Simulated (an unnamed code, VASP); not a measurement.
This is a calculation of InAs for the unnamed code.

The input input.yaml:

```yaml
crystal:
  lattice: { a: 6.036, b: 6.036, c: 6.036, alpha: 90.0, beta: 90.0, gamma: 90.0 }
  space_group: 216
  reduce_to_primitive: true
  atoms:
    - { symbol: In, wyckoff: "4a", position: [0.0, 0.0, 0.0] }
    - { symbol: As, wyckoff: "4c", position: [0.25, 0.25, 0.25] }
hamiltonian:
  xc: blyp
  pseudopotentials: { kind: paw_fr }
magnetization:
  noncollinear: true
  spin_orbit: true
kpoints:
  mp_grid: { grid: [8, 8, 8] }
scf:
  occupations: { method: fermi_dirac, width: 0.1 }
output:
  forces: true
  stress: true
  eigenvalues: true
```

Potentials or basis: unnamed-code PAW.

Command:

```bash
$ dft run input.yaml --threads 1 --pin off --max-ram 2560MiB --backend cpu --events-out ev --progress --plain --runs-dir out
```

Q: Set up the same calculation for VASP 6.6.1. Potentials there: VASP PAW PBE potentials, release 64 (In_d, As).

A: As run (the cutoff follows the program's own potentials):

INCAR

```
PREC = Accurate
ENCUT = 500
EDIFF = 1E-6
ISMEAR = -1
SIGMA = 0.1
LREAL = F
LASPH = T
NELM = 200
ALGO = Normal
ISIF = 2
LWAVE = F
LCHARG = T
LNONCOLLINEAR = T
MAGMOM = 0 0 0 0 0 0
LORBIT = 11
LSORBIT = T
GGA_COMPAT = F
LORBMOM = T
GGA = B5
ALDAX = 1.0
AGGAX = 1.0
AGGAC = 1.0
ALDAC = 0.0
LVHAR = T
NBANDS = 30
```

The input KPOINTS:

```
regular mesh
0
Gamma
  8 8 8
```

Contents of POSCAR:

```
InAs
1.0
    0.0000000000      3.0180000000      3.0180000000
    3.0180000000      0.0000000000      3.0180000000
    3.0180000000      3.0180000000      0.0000000000
In As
1 1
Direct
    0.0000000000      0.0000000000      0.0000000000
    0.2500000000      0.2500000000      0.2500000000
```

Potentials or basis: VASP PAW PBE potentials, release 64 (In_d, As).

Run with:

```console
$ cat potpaw_PBE.64/In_d/POTCAR potpaw_PBE.64/As/POTCAR > POTCAR
$ mpirun -np 1 vasp_ncl > vasp.out
```

Both were run:

|  | VASP | unnamed code | unnamed code less VASP |
| --- | --- | --- | --- |
| pressure (GPa) | 7.6 | 7.4 | -0.23 |

VASP's potentials were made for PBE, not for BLYP. VASP's potentials hold 18 valence electrons a cell and the unnamed code's 28, so a difference there can come from the potentials and not from the codes.

Time and hardware:

|  | unnamed code | VASP |
| --- | --- | --- |
| wall time | 14 s | not given |
| run on | 1 thread | 1 core |
| processor | Arm Neoverse V1 | Intel Xeon 6975P-C (Granite Rapids) |
| launch command | `dft run input.yaml --threads 1 --pin off --max-ram 2560MiB --backend cpu --events-out ev --progress --plain --runs-dir out` | `mpirun -np 1 vasp_ncl > vasp.out` |

Each time is that of a single run on a shared host, so it is rough. A time includes anything else that the run computed. The unnamed code was a development build. These times show the scale of the cost.
